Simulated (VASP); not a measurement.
# O (Fmmm) in VASP: single point with LDA

Aim: the single point of O with LDA.

Everything below comes from runs of VASP 6.6.1. Logs are shortened: lines on timing, memory, paths and dates and some standing lists are left out, and cuts for length are marked.

### Step 1. The cell of the first run

It takes space group Fmmm (No. 69, orthorhombic). Conventional cell: a = 2.957 Å, b = 4.215 Å, c = 6.690 Å, α = 90.00°, β = 90.00°, γ = 90.00°. O (site symmetry mm2) has 1 O at 1.17 Å within 1.6 Å.

### Step 2. Single point, LDA

File INCAR:

```
ALGO = Normal
EDIFF = 1E-6
ENCUT = 1340
GGA = CA
GGA_COMPAT = F
ISIF = 2
ISMEAR = 0
LASPH = T
LCHARG = F
LREAL = F
LWAVE = F
NBANDS = 13
NELM = 120
PREC = Accurate
SIGMA = 0.1
```

File KPOINTS:

```
k-points
0
Gamma
  2 2 2
```

File POSCAR:

```
O
1.0
    0.0000000000      2.1075500000      3.3448500000
    1.4783500000      0.0000000000      3.3448500000
    1.4783500000      2.1075500000      0.0000000000
O
2
Direct
    0.0871000000      0.0871000000      0.9129000000
    0.9129000000      0.9129000000      0.0871000000
```

Potentials or basis: VASP PAW LDA potentials, release 64 (O_h).

Run with:

```sh
$ cat potpaw_LDA.64/O_h/POTCAR > POTCAR
$ mpirun -np 1 vasp_std > vasp.out
```

OUTCAR:

```text
EDIFF = 1E-6
   ENCUT = 1340
   GGA = CA
   ISIF = 2
   ISMEAR = 0
   LASPH = T
   LREAL = F
   NELM = 120
   PREC = Accurate

 ion  position               nearest neighbor table
   1  0.087  0.087  0.913-   2 1.17
   2  0.913  0.913  0.087-   1 1.17

  LATTYP: Found a face centered orthorhombic cell.
 ALAT       =     2.9567000000
 B/A-ratio  =     1.4256096324
 C/A-ratio  =     2.2625562282

  Lattice vectors:

 A1 = (   0.0000000000,   2.1075500000,   3.3448500000)
 A2 = (   1.4783500000,   0.0000000000,   3.3448500000)
 A3 = (   1.4783500000,   2.1075500000,   0.0000000000)

Analysis of symmetry for initial positions (statically):
=====================================================================
 Subroutine PRICEL returns:
 Original cell was already a primitive cell.

 Routine SETGRP: Setting up the symmetry group for a
 face centered orthorhombic supercell.

 Subroutine GETGRP returns: Found  8 space group operations
 (whereof  8 operations were pure point group operations)
 out of a pool of  8 trial point group operations.

The static configuration has the point symmetry D_2h.

Analysis of symmetry for dynamics (positions and initial velocities):
=====================================================================
 Subroutine PRICEL returns:
 Original cell was already a primitive cell.

 Routine SETGRP: Setting up the symmetry group for a
 face centered orthorhombic supercell.

 Subroutine GETGRP returns: Found  8 space group operations
 (whereof  8 operations were pure point group operations)
 out of a pool of  8 trial point group operations.

The dynamic configuration has the point symmetry D_2h.

 Subroutine INISYM returns: Found  8 space group operations
 (whereof  8 operations are pure point group operations),
 and found     1 'primitive' translations

----------------------------------------------------------------------------------------

                                     Primitive cell

  volume of cell :      20.8431

  direct lattice vectors                    reciprocal lattice vectors
     0.000000000  2.107550000  3.344850000    -0.338214902  0.237242296  0.149483534
     1.478350000  0.000000000  3.344850000     0.338214902 -0.237242296  0.149483534
     1.478350000  2.107550000  0.000000000     0.338214902  0.237242296 -0.149483534

  length of vectors
     3.953452735  3.656985131  2.574351515     0.439338769  0.439338769  0.439338769

  position of ions in fractional coordinates (direct lattice)
     0.087100000  0.087100000  0.912900000
     0.912900000  0.912900000  0.087100000

[... 66 lines left out ...]
   PSTRESS=    0.0 pullay stress
   NELECT =      12.0000    total number of electrons
   NUPDOWN=      -1.0000    fix difference up-down
   EMIN   =  10.00;   EMAX   =-10.00  energy-range for DOS
   EFERMI =   0.00;   METHOD = LEGACY
   ISMEAR =     0;   SIGMA  =   0.10  broadening in eV -4-tet -1-fermi 0-gaus
   EFERMI_NEDOS =   21; number of points for ismear=-14 and -15
   IALGO  =     38    algorithm
   IMIX   =      4    mixing-type and parameters
     AMIX     =   0.40;   BMIX     =  1.00
     AMIX_MAG =   1.60;   BMIX_MAG =  1.00
  volume/ion in A,a.u.               =      10.42        70.33
  Fermi-wavevector in a.u.,A,eV,Ry     =   1.361909  2.573634 25.236021  1.854795
  Thomas-Fermi vector in A             =   2.488444
   LORBIT       =      0    0 simple, 1 ext, 2 COOP (PROOUT), +10 PAW based schemes
   GGA     = CA    functional components
   LHFCALC =     F    Hartree Fock is set to
   AEXX    =    0.0000 exact exchange contribution
   IVDW    =     0    specifies the selected vdW correction
   LEPSILON=     F    determine dielectric tensor
   LRPA    =     F    only Hartree local field effects (RPA)
 non-spin polarized calculation
 Gauss-broadening in eV      SIGMA  =   0.10
  energy-cutoff  :     1340.00
  volume of cell :       20.84
 maximum number of plane-waves:      2356
 NGX is ok and might be reduce to    48

 number of electron      12.0000000 magnetization

 Free energy of the ion-electron system (eV)
  ---------------------------------------------------
  ext. energy  EPLUGINS =         0.00000000
  ---------------------------------------------------
  free energy    TOTEN  =       -11.26559908 eV

  energy without entropy =      -11.26273342  energy(sigma->0) =      -11.26416625

 E-fermi :   2.4472     XC(G=0): -10.6323

 val. band max:        2.3209424863   @ k =   0.0000   0.5000   0.5000
 cond. band min:       2.5734271922   @ k =   0.0000   0.0000   0.0000
 fundamental gap:      0.2524847059
 Fermi energy:         2.4471848312

 k-point     1 :       0.0000    0.0000    0.0000
  band No.  band energies     occupation
      1     -26.5712      2.00000
      2     -11.7396      2.00000
      3      -7.8553      2.00000
      4      -4.6402      2.00000
      5      -4.4044      2.00000
      6       2.5734      0.07421
      7       3.0608      0.00000
      8      10.8987      0.00000
      9      14.0537      0.00000
     10      16.7423      0.00000
     11      21.3803      0.00000
     12      22.2390      0.00000
     13      26.5449      0.00000
[... 50 lines left out ...]
  band No.  band energies     occupation
      1     -25.7280      2.00000
      2     -11.6432      2.00000
      3      -7.4357      2.00000
      4      -6.0865      2.00000
      5      -4.7745      2.00000
      6      -0.2294      2.00000
      7       2.3209      1.92579
      8      12.7206      0.00000
      9      12.7884      0.00000
     10      17.9436      0.00000
     11      20.6814      0.00000
     12      20.7883      0.00000
     13      22.9272      0.00000

------------------------ aborting loop because EDIFF is reached ----------------------------------------

  FORCE on cell =-STRESS in cart. coord.  units (eV):
  Direction    XX          YY          ZZ          XY          YZ          ZX
  --------------------------------------------------------------------------------------
  -------------------------------------------------------------------------------------
  Total       -0.7460790     -3.6386772      4.1578694      0.0000000      0.0000000      0.0000000
  in kB      -57.3500250   -279.6999041    319.6094637      0.0000000      0.0000000      0.0000000
  external PRESSURE =      -5.8134885 kB  Pullay stress =       0.0000000 kB

 VOLUME and BASIS-vectors are now :
 -----------------------------------------------------------------------------
  energy-cutoff  :     1340.00
  volume of cell :       20.84
      direct lattice vectors                 reciprocal lattice vectors
     0.000000000  2.107550000  3.344850000    -0.338214902  0.237242296  0.149483534
     1.478350000  0.000000000  3.344850000     0.338214902 -0.237242296  0.149483534
     1.478350000  2.107550000  0.000000000     0.338214902  0.237242296 -0.149483534

 POSITION                                       TOTAL-FORCE (eV/Angst)
 -----------------------------------------------------------------------------------
      1.47835      2.10755      0.58267         0.000000      0.000000      2.371548
      1.47835      2.10755      6.10703         0.000000      0.000000     -2.371548
 -----------------------------------------------------------------------------------
    total drift:                               -0.000000      0.000000     -0.000000

  FREE ENERGIE OF THE ION-ELECTRON SYSTEM (eV)
  ---------------------------------------------------
  free  energy   TOTEN  =       -11.2655990765 eV

  energy  without entropy=      -11.2627334174  energy(sigma->0) =      -11.26416625
```

Wall time 7.9 s (1 thread of Intel Xeon Platinum 8259CL at 2.50GHz (Skylake/Cascade Lake), shared host); peak memory 0.18 GiB.

Results:

- Free energy: -11.2656 eV
- Pressure: -0.6 GPa
- Largest force: 2.372 eV/Å
- Band gap on the k mesh: zero (bands 6 and 7 overlap by 1.65 eV)

Forces in eV/Å, atoms in the order of the input:
```
O    0.000  0.000  2.372
O    0.000  0.000 -2.372
```

Caveat: the k points lie up to 1.38 Å⁻¹ apart, too coarse for converged energies and pressures of a metal; spin is off for a triplet molecule; forces of over 1 eV/Å act on the atoms, so gaps and moduli don't describe the material at rest.

The gap in the log of VASP goes by the Fermi energy; the results here count the filled bands.